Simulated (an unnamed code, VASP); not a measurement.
## One calculation of GaSb, two programs

```
CELL_PARAMETERS angstrom
0.01890 3.03595 3.01705
3.03595 0.01890 3.01705
3.05486 3.05486 0.00000
ATOMIC_POSITIONS crystal
Ga 0.00093 0.00093 0.99907
Sb 0.24907 0.24907 0.25093
```

Change from the starting cell: strained cell.

Alike in both runs: functional LDA; k mesh 10 × 10 × 10; occupations gaussian, width 0.1 eV; no spin polarisation.

The unnamed code relaxed the structure, and its values are those at the end. VASP's run is a single point on that final structure, the one shown.

|  | VASP | unnamed code |
| --- | --- | --- |
| version | VASP 6.6.1 | unnamed code |
| potentials or method | VASP PAW LDA potentials, release 64 (Ga_d, Sb) | scalar-relativistic, plane waves, PAW |
| plane-wave cutoff (eV) | 500 | 420 |
| valence electrons in the cell | 18 | 28 |

|  | VASP | unnamed code | unnamed code less VASP |
| --- | --- | --- | --- |
| pressure (GPa) | -0.1 | -0.3 | -0.18 |

LDA's correlation is that of Perdew and Zunger in VASP and of Perdew and Wang (1992) in the unnamed code. VASP's potentials hold 18 valence electrons a cell and the unnamed code's 28, so a difference there can come from the potentials and not from the codes. The unnamed code's warnings: stress scf threshold loose.

Neither program's run includes spin-orbit coupling.

Run times:

|  | unnamed code | VASP |
| --- | --- | --- |
| wall time | 6.7 s | not given |
| run on | 4 threads | 1 core |
| processor | Intel Xeon 6975P-C (Granite Rapids) | Intel Xeon 8259CL |
| launch command | `dft run input.yaml --threads 4 --pin off --max-ram 8192MiB --backend cpu --events-out ev --progress --plain --runs-dir out` | `mpirun -np 1 vasp_std > vasp.out` |

Each time is that of a single run on a host shared with other jobs, which can slow it. The unnamed code's time covers its whole relaxation, of 4 steps. The unnamed code was a development build.
